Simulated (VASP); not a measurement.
# GaB3As4 (P-4m2) in VASP: relaxation of cell and atoms with PBE

Aim: the relaxation of cell and atoms of GaB3As4 with PBE.

Everything below comes from runs of VASP 6.6.1. Logs are shortened: lines on timing, memory, paths and dates and some standing lists are left out, and cuts for length are marked.

### 1 The cell of the first run

The structure is tetragonal, space group P-4m2 (No. 115). The conventional cell has a = 3.537 Å, b = 3.537 Å, c = 10.259 Å, α = 90.00°, β = 90.00°, γ = 90.00°. Within 3.2 Å of Ga (site symmetry -4m2) lie 4 As at 2.39 Å. Within 2.8 Å of B (site symmetry -4m2) lie 4 As at 2.13 Å. Within 2.8 Å of B (site symmetry 2mm) lie 4 As at 2.12 to 2.13 Å. As (site symmetry 2mm) has 2 B at 2.12 Å and 2 Ga at 2.39 Å within 2.8 Å. Within 2.8 Å of As (site symmetry 2mm) lie 4 B at 2.13 Å.

### 2 Relaxation of cell and atoms, PBE

File INCAR:

```
PREC = Accurate
ENCUT = 500
EDIFF = 1E-7
ISMEAR = 0
SIGMA = 0.02
LREAL = False
LASPH = True
NELM = 120
ALGO = Normal
ISIF = 3
LWAVE = False
LCHARG = False
GGA = PE
IBRION = 2
NSW = 100
EDIFFG = -0.01
GGA_COMPAT = False
NELMIN = 4
```

File KPOINTS:

```
regular mesh
0
Gamma
  10 10 4
```

File POSCAR:

```
GaB3As4
1.0
    3.5366774699      0.0000000000      0.0000000000
    0.0000000000      3.5366774699      0.0000000000
    0.0000000000      0.0000000000     10.2593079746
Ga B As
1 3 4
Direct
    0.0000000000      0.0000000000      0.5000000000
    0.0000000000      0.0000000000      0.0000000000
    0.5000000000      0.5000000000      0.2302053889
    0.5000000000      0.5000000000      0.7697946111
    0.5000000000      0.0000000000      0.3435662907
    0.0000000000      0.5000000000      0.6564337093
    0.5000000000      0.0000000000      0.8850549101
    0.0000000000      0.5000000000      0.1149450899
```

Potentials or basis: VASP PAW PBE potentials, release 64 (Ga_d, B, As).

Started as:

```sh
$ cat potpaw_PBE.64/Ga_d/POTCAR potpaw_PBE.64/B/POTCAR potpaw_PBE.64/As/POTCAR > POTCAR
$ mpirun -np 1 vasp_std > vasp.out
```

OUTCAR:

```text
PREC = Accurate
   ENCUT = 500
   EDIFF = 1E-7
   ISMEAR = 0
   LREAL = False
   LASPH = True
   NELM = 120
   ISIF = 3
   GGA = PE
   IBRION = 2
   NSW = 100
   EDIFFG = -0.01
   NELMIN = 4

 ion  position               nearest neighbor table
   1  0.000  0.000  0.500-   5 2.39   6 2.39   6 2.39   5 2.39
   2  0.000  0.000  0.000-   7 2.13   8 2.13   8 2.13   7 2.13
   3  0.500  0.500  0.230-   5 2.12   5 2.12   8 2.13   8 2.13
   4  0.500  0.500  0.770-   6 2.12   6 2.12   7 2.13   7 2.13
   5  0.500  0.000  0.344-   3 2.12   3 2.12   1 2.39   1 2.39
   6  0.000  0.500  0.656-   4 2.12   4 2.12   1 2.39   1 2.39
   7  0.500  0.000  0.885-   2 2.13   2 2.13   4 2.13   4 2.13
   8  0.000  0.500  0.115-   2 2.13   2 2.13   3 2.13   3 2.13

  LATTYP: Found a simple tetragonal cell.
 ALAT       =     3.5366774699
 C/A-ratio  =     2.9008322251

  Lattice vectors:

 A1 = (   3.5366774699,   0.0000000000,   0.0000000000)
 A2 = (   0.0000000000,   3.5366774699,   0.0000000000)
 A3 = (   0.0000000000,   0.0000000000,  10.2593079746)

Analysis of symmetry for initial positions (statically):
=====================================================================
 Subroutine PRICEL returns:
 Original cell was already a primitive cell.

 Routine SETGRP: Setting up the symmetry group for a
 simple tetragonal supercell.

 Subroutine GETGRP returns: Found  8 space group operations
 (whereof  8 operations were pure point group operations)
 out of a pool of 16 trial point group operations.

The static configuration has the point symmetry D_2d.

Analysis of symmetry for dynamics (positions and initial velocities):
=====================================================================
 Subroutine PRICEL returns:
 Original cell was already a primitive cell.

 Routine SETGRP: Setting up the symmetry group for a
 simple tetragonal supercell.

 Subroutine GETGRP returns: Found  8 space group operations
 (whereof  8 operations were pure point group operations)
 out of a pool of 16 trial point group operations.

The dynamic configuration has the point symmetry D_2d.

 Subroutine INISYM returns: Found  8 space group operations
 (whereof  8 operations are pure point group operations),
 and found     1 'primitive' translations

----------------------------------------------------------------------------------------

                                     Primitive cell

  volume of cell :     128.3243

  direct lattice vectors                    reciprocal lattice vectors
     3.536677470  0.000000000  0.000000000     0.282751257  0.000000000  0.000000000
     0.000000000  3.536677470  0.000000000     0.000000000  0.282751257  0.000000000
     0.000000000  0.000000000 10.259307975     0.000000000  0.000000000  0.097472461

  length of vectors
     3.536677470  3.536677470 10.259307975     0.282751257  0.282751257  0.097472461

  position of ions in fractional coordinates (direct lattice)
     0.000000000  0.000000000  0.500000000
     0.000000000  0.000000000  0.000000000
     0.500000000  0.500000000  0.230205389
     0.500000000  0.500000000  0.769794611
     0.500000000  0.000000000  0.343566291
     0.000000000  0.500000000  0.656433709
     0.500000000  0.000000000  0.885054910
     0.000000000  0.500000000  0.114945090

  ion indices of the primitive-cell ions
   primitive index   ion index
                 1           1
                 2           2
                 3           3
                 4           4
                 5           5
                 6           6
                 7           7
                 8           8

----------------------------------------------------------------------------------------

 KPOINTS: regular mesh

Automatic generation of k-mesh.
 Grid dimensions read from file:
 generate k-points for:   10   10    4

 Generating k-lattice:

  Cartesian coordinates                     Fractional coordinates (reciprocal lattice)
     0.028275126  0.000000000  0.000000000     0.100000000  0.000000000  0.000000000
     0.000000000  0.028275126  0.000000000     0.000000000  0.100000000  0.000000000
     0.000000000  0.000000000  0.024368115     0.000000000  0.000000000  0.250000000

  Length of vectors
     0.028275126  0.028275126  0.024368115

  Shift w.r.t. Gamma in fractional coordinates (k-lattice)
     0.000000000  0.000000000  0.000000000

 Subroutine IBZKPT returns following result:
 ===========================================

 Found     63 irreducible k-points:

 Following reciprocal coordinates:
            Coordinates               Weight
  0.000000  0.000000  0.000000      1.000000
  0.100000  0.000000  0.000000      4.000000
  0.200000  0.000000  0.000000      4.000000
  0.300000  0.000000  0.000000      4.000000
  0.400000  0.000000  0.000000      4.000000
  0.500000  0.000000  0.000000      2.000000
[... 16 lines left out ...]
  0.100000  0.000000  0.250000      8.000000
  0.200000  0.000000  0.250000      8.000000
 [... further k-points ...]
   k-points           NKPTS =     63   k-points in BZ     NKDIM =     63   number of bands    NBANDS=     26
   number of dos      NEDOS =    301   number of ions     NIONS =      8
   total plane-waves  NPLWV =  62720
   dimension x,y,z NGX =    28 NGY =   28 NGZ =   80
   dimension x,y,z NGXF=    56 NGYF=   56 NGZF=  160
   ions per type =               1   3   4
   NGX,Y,Z   is equivalent  to a cutoff of  13.16, 13.16, 12.96 a.u.
   NGXF,Y,Z  is equivalent  to a cutoff of  26.32, 26.32, 25.93 a.u.
 SYSTEM =  unknown system
   PREC   = accura    normal or accurate (medium, high low for compatibility)
   ISTART =      0    job   : 0-new  1-cont  2-samecut
   ICHARG =      2    charge: 1-file 2-atom 10-const
   ISPIN  =      1    spin polarized calculation?
   LNONCOLLINEAR =      F non collinear calculations
   LSORBIT =      F    spin-orbit coupling
   LASPH  =      T    aspherical Exc in radial PAW
   ENCUT  =  500.0 eV  36.75 Ry    6.06 a.u.   6.45  6.45 18.71*2*pi/ulx,y,z
   NELM   =    120;   NELMIN=  4; NELMDL= -5     # of ELM steps
   EDIFF  = 0.1E-06   stopping-criterion for ELM
   LREAL  =      F    real-space projection
   EDIFFG = -.1E-01   stopping-criterion for IOM
   NSW    =    100    number of steps for IOM
   IBRION =      2    ionic relax: 0-MD 1-quasi-New 2-CG
   NFREE  =      1    steps in history (QN), initial steepest desc. (CG)
   ISIF   =      3    stress and relaxation
   ISYM   =      2    0-nonsym 1-usesym 2-fastsym
   POTIM  = 0.5000    time-step for ionic-motion
   TEBEG  =    0.0;   TEEND  =   0.0 temperature during run
   PSTRESS=    0.0 pullay stress
   NELECT =      42.0000    total number of electrons
   NUPDOWN=      -1.0000    fix difference up-down
   EMIN   =  10.00;   EMAX   =-10.00  energy-range for DOS
   EFERMI =   0.00;   METHOD = LEGACY
   ISMEAR =     0;   SIGMA  =   0.02  broadening in eV -4-tet -1-fermi 0-gaus
   EFERMI_NEDOS =   21; number of points for ismear=-14 and -15
   IALGO  =     38    algorithm
   IMIX   =      4    mixing-type and parameters
     AMIX     =   0.40;   BMIX     =  1.00
     AMIX_MAG =   1.60;   BMIX_MAG =  1.00
  volume/ion in A,a.u.               =      16.04       108.25
  Fermi-wavevector in a.u.,A,eV,Ry     =   1.128206  2.132000 17.318148  1.272848
  Thomas-Fermi vector in A             =   2.264895
   LORBIT       =      0    0 simple, 1 ext, 2 COOP (PROOUT), +10 PAW based schemes
   GGA     = PE    functional components
   LHFCALC =     F    Hartree Fock is set to
   AEXX    =    0.0000 exact exchange contribution
   IVDW    =     0    specifies the selected vdW correction
   LEPSILON=     F    determine dielectric tensor
   LRPA    =     F    only Hartree local field effects (RPA)
 conjugate gradient relaxation of ions
 non-spin polarized calculation
 Gauss-broadening in eV      SIGMA  =   0.02
  energy-cutoff  :      500.00
  volume of cell :      128.32
 maximum number of plane-waves:      3289
 NGX is ok and might be reduce to    28

--------------------------------------- Ionic step        1  -------------------------------------------

 number of electron      42.0000017 magnetization

 Free energy of the ion-electron system (eV)
  ---------------------------------------------------
  ext. energy  EPLUGINS =         0.00000000
  ---------------------------------------------------
  free energy    TOTEN  =       -41.44757256 eV

  energy without entropy =      -41.44757256  energy(sigma->0) =      -41.44757256

------------------------ aborting loop because EDIFF is reached ----------------------------------------

  FORCE on cell =-STRESS in cart. coord.  units (eV):
  Direction    XX          YY          ZZ          XY          YZ          ZX
  --------------------------------------------------------------------------------------
  -------------------------------------------------------------------------------------
  Total        0.2236359      0.2236359      0.4676976      0.0000000      0.0000000      0.0000000
  in kB        2.7921786      2.7921786      5.8393796      0.0000000      0.0000000      0.0000000
  external PRESSURE =       3.8079123 kB  Pullay stress =       0.0000000 kB
[... 69 lines left out ...]
  energy  without entropy=      -41.4480683826  energy(sigma->0) =      -41.44806838

--------------------------------------- Ionic step        3  -------------------------------------------

 number of electron      42.0000016 magnetization

 Free energy of the ion-electron system (eV)
  ---------------------------------------------------
  ext. energy  EPLUGINS =         0.00000000
  ---------------------------------------------------
  free energy    TOTEN  =       -41.44821910 eV

  energy without entropy =      -41.44821910  energy(sigma->0) =      -41.44821910

 E-fermi :   5.8420     XC(G=0): -10.2226

 val. band max:        5.7617359493   @ k =   0.0000   0.0000   0.0000
 cond. band min:       6.2552102925   @ k =   0.5000   0.5000   0.0000
 fundamental gap:      0.4934743431
 Fermi energy:         5.8419951110

 k-point     1 :       0.0000    0.0000    0.0000
  band No.  band energies     occupation
      1      -9.7212      2.00000
      2      -9.5617      2.00000
      3      -9.5617      2.00000
      4      -9.5515      2.00000
      5      -9.5196      2.00000
      6      -9.2497      2.00000
[... 685 lines left out ...]
     25       8.5764      0.00000
     26       8.7849      0.00000

 [... further k-points ...]

------------------------ aborting loop because EDIFF is reached ----------------------------------------

  FORCE on cell =-STRESS in cart. coord.  units (eV):
  Direction    XX          YY          ZZ          XY          YZ          ZX
  --------------------------------------------------------------------------------------
  -------------------------------------------------------------------------------------
  Total       -0.0623416     -0.0623416      0.0504879      0.0000000      0.0000000      0.0000000
  in kB       -0.7754902     -0.7754902      0.6280376      0.0000000      0.0000000      0.0000000
  external PRESSURE =      -0.3076476 kB  Pullay stress =       0.0000000 kB
[... 23 lines left out ...]
  FREE ENERGIE OF THE ION-ELECTRON SYSTEM (eV)
  ---------------------------------------------------
  free  energy   TOTEN  =       -41.4482190961 eV

  energy  without entropy=      -41.4482190961  energy(sigma->0) =      -41.44821910

 reached required accuracy - stopping structural energy minimisation
```

Wall time 11 min (1 thread of Intel Xeon 8259CL, shared host); peak memory 0.38 GiB.

What came out:

```yaml
Free_energy: -41.4482 eV
Relaxed_volume: 16.10 Å³/atom
Relaxed_cell: a = 3.540 Å, b = 3.540 Å, c = 10.279 Å, α = 90.00°, β = 90.00°, γ = 90.00°
Space_group_after_relaxing_to_0.1_Å: P-4m2 (No. 115)
Energy_gained_by_relaxing: 0.1 meV/atom
Ionic_steps: 3
Pressure_after_relaxing: 0.0 GPa
Largest_force_after_relaxing: 0.009 eV/Å
Band_gap_on_the_k_mesh: 0.49 eV (least direct gap 0.54 eV)
```

Forces in eV/Å, atoms in the order of the input:
```
Ga   0.000  0.000  0.000
B    0.000  0.000  0.000
B    0.000  0.000  0.002
B    0.000  0.000 -0.002
As   0.000  0.000  0.009
As   0.000  0.000 -0.009
As   0.000  0.000  0.000
As   0.000  0.000  0.000
```

The path:
| step | energy change (eV) | largest force (eV/Å) | pressure (GPa) | volume (Å³) |
| --- | --- | --- | --- | --- |
| 1 | 0.0000 | 0.0196 | 0.38 | 128.32 |
| 2 | -0.0005 | 0.0049 | -0.22 | 129.03 |
| 3 | -0.0006 | 0.0088 | -0.03 | 128.80 |

Final structure:
```
Ga B As
1.0
     3.53987    0.00000    0.00000
     0.00000    3.53987    0.00000
     0.00000    0.00000   10.27868
Ga B As
1 3 4
Direct
  0.00000 0.00000 0.50000
  0.00000 0.00000 0.00000
  0.50000 0.50000 0.23020
  0.50000 0.50000 0.76980
  0.50000 0.00000 0.34363
  0.00000 0.50000 0.65637
  0.50000 0.00000 0.88506
  0.00000 0.50000 0.11494
```

Levels at points of the mesh, in eV from the valence-band top:
```
           k point  band 17  band 18  band 19  band 20  band 21  band 22  band 23  band 24  band 25  band 26
(0.00, 0.00, 0.00)    -2.28    -2.28    -0.62     0.00     0.00     0.54     0.59     1.21     1.41     2.34
(0.50, 0.00, 0.00)    -2.66    -2.60    -2.18    -2.14    -0.47     1.09     1.18     2.28     2.92     3.32
(0.50, 0.50, 0.00)    -5.08    -4.34    -4.07    -4.07    -3.78     0.49     0.83     0.83     1.26     4.52
(0.00, 0.00, 0.50)    -2.18    -1.89    -1.89    -0.46    -0.46     0.49     0.52     1.48     1.57     2.25
(0.50, 0.00, 0.50)    -3.32    -2.69    -2.66    -2.62    -0.48     1.91     2.00     2.03     2.73     3.09
(0.50, 0.50, 0.50)    -4.86    -4.58    -4.37    -4.36    -4.36     1.51     1.88     1.88     2.31     2.45
```

Caveat: semilocal functionals underestimate gaps, and a narrow one can read as zero. A k mesh can miss the band edges.
